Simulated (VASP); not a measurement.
A run of VASP 6.6.1 is set up as follows.

INCAR

```
SYSTEM = Ga32SiN31
ALGO = Normal
EDIFF = 1E-6
ENCUT = 520
GGA = PS
GGA_COMPAT = .False.
ISIF = 2
ISMEAR = -1
LASPH = .True.
LCHARG = .False.
LREAL = Auto
LWAVE = .False.
NBANDS = 326
NELECT = 576.0
NELM = 120
PREC = Accurate
SIGMA = 0.05
```

File KPOINTS:

```
k-points
0
Gamma
  1 1 1
  0 0 0
```

File POSCAR:

```
Ga32SiN31
1.0
    8.9962420000      0.0000000000      0.0000000000
    0.0000000000      8.9962420000      0.0000000000
    0.0000000000      0.0000000000      8.9962420000
Ga N Si
32 31 1
Direct
    0.9999990000      0.9999600000      0.0000600000
    0.0037290000      0.0036880000      0.4987690000
    0.0036130000      0.4987680000      0.0037130000
    0.9995670000      0.5002260000      0.5003170000
    0.4988220000      0.0038210000      0.0039140000
    0.5001890000      0.9995920000      0.5003070000
    0.5001130000      0.5001660000      0.9997670000
    0.4850660000      0.4851480000      0.4853160000
    0.2499950000      0.2500850000      0.0003290000
    0.2465640000      0.2466090000      0.4988850000
    0.2463940000      0.7515020000      0.0037920000
    0.2506050000      0.7500970000      0.5003880000
    0.7514540000      0.2463190000      0.0037820000
    0.7500060000      0.2506720000      0.5003380000
    0.7497630000      0.7498250000      0.9994310000
    0.7653070000      0.7652190000      0.4844810000
    0.2500950000      0.0001640000      0.2501780000
    0.2464240000      0.0036480000      0.7515990000
    0.2465240000      0.4988910000      0.2467730000
    0.2506010000      0.5002180000      0.7502150000
    0.7514830000      0.0037110000      0.2465120000
    0.7498310000      0.9993100000      0.7498910000
    0.7500950000      0.5001740000      0.2507220000
    0.7651630000      0.4843650000      0.7654350000
    0.0000600000      0.2500710000      0.2502020000
    0.0037320000      0.2463100000      0.7514700000
    0.0037680000      0.7514630000      0.2463510000
    0.9992290000      0.7498400000      0.7499330000
    0.4987720000      0.2467090000      0.2468280000
    0.5001370000      0.2506170000      0.7502120000
    0.5001590000      0.7500750000      0.2508080000
    0.4845260000      0.7652430000      0.7654190000
    0.1249310000      0.1249670000      0.1251300000
    0.1251980000      0.1250290000      0.6250920000
    0.1251440000      0.6249860000      0.1251420000
    0.1250420000      0.6250730000      0.6252180000
    0.6250590000      0.1252330000      0.1253740000
    0.6250060000      0.1251130000      0.6251930000
    0.6250260000      0.6250400000      0.1252320000
    0.3741530000      0.3743000000      0.1248580000
    0.3670610000      0.3671450000      0.6252990000
    0.3741720000      0.8759480000      0.1256850000
    0.3668800000      0.8833210000      0.6251000000
    0.8759070000      0.3741480000      0.1256210000
    0.8833510000      0.3668240000      0.6250860000
    0.8757520000      0.8757550000      0.1244290000
    0.8831270000      0.8831190000      0.6249980000
    0.3742370000      0.1246550000      0.3744080000
    0.3740910000      0.1255730000      0.8760860000
    0.3671300000      0.6251880000      0.3673880000
    0.3667880000      0.6249530000      0.8835150000
    0.8758730000      0.1255990000      0.3742910000
    0.8757560000      0.1243570000      0.8758230000
    0.8834930000      0.6249330000      0.3667850000
    0.8829440000      0.6249750000      0.8831410000
    0.1245510000      0.3742590000      0.3743740000
    0.1254900000      0.3741310000      0.8760050000
    0.1256000000      0.8758730000      0.3742060000
    0.1243760000      0.8757070000      0.8758260000
    0.6252000000      0.3672760000      0.3673490000
    0.6248640000      0.3667670000      0.8835930000
    0.6249380000      0.8833760000      0.3669090000
    0.6249490000      0.8832020000      0.8832730000
    0.6255140000      0.6254610000      0.6255350000
```

Potentials or basis: VASP PAW PBE potentials, release 64 (Ga_d, N, Si).

Launch:

```sh
$ cat potpaw_PBE.64/Ga_d/POTCAR potpaw_PBE.64/N/POTCAR potpaw_PBE.64/Si/POTCAR > POTCAR
$ mpirun -np 1 vasp_gam > vasp.out
```

Task: Estimate the largest force.

Result: 0.168 eV/Å.

Forces on the atoms (eV/Å):
```
Ga   0.004  0.009  0.004
Ga   0.002  0.002  0.015
Ga   0.006  0.011  0.007
Ga   0.006  0.000  0.003
Ga   0.004 -0.002 -0.001
Ga   0.002  0.006  0.004
Ga   0.004  0.005  0.009
Ga   0.097  0.097  0.098
Ga  -0.008 -0.006  0.003
Ga  -0.006 -0.003  0.021
Ga  -0.008 -0.019  0.008
Ga  -0.014 -0.015 -0.006
Ga  -0.014 -0.005  0.009
Ga  -0.008 -0.014 -0.002
Ga  -0.004 -0.001  0.013
Ga  -0.077 -0.079  0.099
Ga  -0.011  0.007 -0.009
Ga  -0.010  0.007 -0.019
Ga  -0.003  0.013 -0.003
Ga  -0.017 -0.007 -0.013
Ga  -0.017  0.003 -0.011
Ga  -0.003  0.012 -0.001
Ga  -0.013  0.000 -0.016
Ga  -0.081  0.102 -0.086
Ga   0.013 -0.005 -0.013
Ga   0.003 -0.007 -0.013
Ga   0.001 -0.017 -0.005
Ga   0.015 -0.004 -0.004
Ga   0.022 -0.007 -0.008
Ga  -0.008 -0.012 -0.012
Ga  -0.002 -0.017 -0.019
Ga   0.101 -0.080 -0.079
N    0.004  0.004  0.005
N   -0.005  0.003  0.005
N   -0.003  0.008 -0.002
N    0.004  0.002  0.000
N   -0.001 -0.003 -0.004
N    0.003  0.002  0.000
N   -0.001  0.004  0.004
N    0.006 -0.002 -0.008
N   -0.045 -0.050  0.015
N    0.011  0.000  0.004
N   -0.032  0.028 -0.002
N   -0.002  0.009  0.005
N    0.023 -0.032 -0.002
N    0.003  0.007  0.012
N    0.041  0.046  0.003
N    0.006 -0.005 -0.001
N    0.014  0.005  0.004
N   -0.056  0.014 -0.061
N   -0.022 -0.002  0.018
N    0.001  0.001  0.012
N    0.007  0.006  0.005
N    0.013  0.003 -0.020
N    0.056  0.002  0.055
N    0.000  0.003  0.003
N    0.009  0.010  0.001
N    0.003  0.004  0.013
N    0.004  0.009  0.008
N    0.006 -0.059 -0.056
N   -0.002 -0.028  0.015
N    0.002  0.023 -0.025
N    0.003  0.042  0.043
Si  -0.027 -0.029 -0.019
```

Caveat: the k points lie up to 0.70 Å⁻¹ apart; the cell carries a net charge on a neutralising background, which shifts energy and pressure; the PAW data sets were made with another functional, which shifts forces and pressure a little.

The PBEsol single point behind this (64 atoms in its input) took 8.2 min of wall time on one MPI rank of Intel Xeon Platinum 8375C (Ice Lake). The host was shared with other jobs.
